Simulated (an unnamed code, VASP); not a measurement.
## Na: VASP beside the unnamed code

```
Na
1.0
     1.88724    1.08960    6.08231
    -1.88724    1.08960    6.08231
     0.00000   -2.17919    6.08231
Na
2
Direct
  0.25002 0.25002 0.25002
  0.74998 0.74998 0.74998
```

Alike in both runs: functional r2SCAN; k mesh 6 × 6 × 6; occupations gaussian, width 0.1 eV; no spin polarisation.

The unnamed code relaxed the structure, and its values are those at the end. VASP's run is a single point on that final structure, the one shown.

|  | VASP | unnamed code |
| --- | --- | --- |
| version | VASP 6.6.1 | unnamed code |
| potentials or method | VASP PAW PBE potentials, release 64 (Na_pv) | scalar-relativistic, plane waves, PAW |
| plane-wave cutoff (eV) | 520 | 500 |
| valence electrons in the cell | 14 | 18 |

|  | VASP | unnamed code | unnamed code less VASP |
| --- | --- | --- | --- |
| gap on the k mesh at the Fermi level (eV) | none | none | - |
| pressure (GPa) | 0.1 | 0.1 | 0.00 |

VASP's potentials were made for PBE, not for r2SCAN. A gap of «none» marks a metal or a gap that the smearing closes. The functional is the same, so the differences come from potentials, cutoffs and numerics. VASP's potentials hold 14 valence electrons a cell and the unnamed code's 18, so a difference there can come from the potentials and not from the codes.
